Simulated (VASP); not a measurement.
A run of VASP 6.6.1 is set up as follows.

INCAR

```
  PREC = Accurate
  ENCUT = 520
  EDIFF = 1E-8
  ISMEAR = -1
  SIGMA = 0.05
  LREAL = F
  LASPH = T
  NELM = 100
  ALGO = Normal
  ISIF = 2
  LWAVE = F
  LCHARG = F
  GGA = PE
  LEFG = T
  NBANDS = 6
```

KPOINTS

```
regular mesh
0
Gamma
  20 20 20
```

POSCAR

```
H
1.0
    0.0000000000      1.1341747626      1.1341747626
    1.1341747626      0.0000000000      1.1341747626
    1.1341747626      1.1341747626      0.0000000000
H
1
Direct
    0.0000000000      0.0000000000      0.0000000000
```

Potentials or basis: VASP PAW PBE potentials, release 64 (H).

Launch:

```console
$ cat potpaw_PBE.64/H/POTCAR > POTCAR
$ mpirun -np 1 vasp_std > vasp.out
```

What does it give for the pressure?

1.5 GPa.

Caveat: without QUAD_EFG the Cq values of the log hold for a quadrupole moment of 1 mb, not for the nuclei.

Run time: the VASP run behind this took 2.3 s of wall time on one MPI rank of Intel Xeon 6975P-C. The host was shared with other jobs, which can slow a run.
